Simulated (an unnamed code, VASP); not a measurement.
## LaPSe in VASP and in the unnamed code

```
La P Se
1.0
     0.00000    0.00000    5.22000
     3.74852    0.00000    0.00000
     1.87426    6.67523   -2.61000
La P Se
2 2 2
Direct
  0.61880 0.88120 0.23760
  0.38120 0.11880 0.76240
  0.22100 0.50000 0.00000
  0.77900 0.50000 0.00000
  0.21100 0.78900 0.42200
  0.78900 0.21100 0.57800
```

Alike in both runs: task single point; functional PBE; k mesh 7 × 7 × 7; no spin polarisation.

|  | VASP | unnamed code |
| --- | --- | --- |
| version | VASP 6.6.1 | unnamed code |
| potentials or method | VASP PAW PBE potentials, release 64 (La, P, Se) | PAW plane waves |
| plane-wave cutoff (eV) | 520 | 420 |
| occupations | methfessel-paxton of order 1, width 0.0128 eV | cold, width 0.0128 eV |
| valence electrons in the cell | 44 | 64 |

The unnamed code gave:

```
pressure (GPa)                                                : 15.5
traceless stress, the component that is largest in VASP (GPa) : -3.91
rms of the force components (eV/Å)                            : 1.051
```

Task: Estimate VASP's values.

Result: Pressure (GPa): 15.4; traceless stress, the component that is largest in VASP (GPa): -3.93; rms of the force components (eV/Å): 1.057.

Atom by atom the forces differ by 0.006 eV/Å (rms over components). VASP's potentials hold 44 valence electrons a cell and the unnamed code's 64, so a difference there can come from the potentials and not from the codes.

Spin-orbit coupling is off throughout.
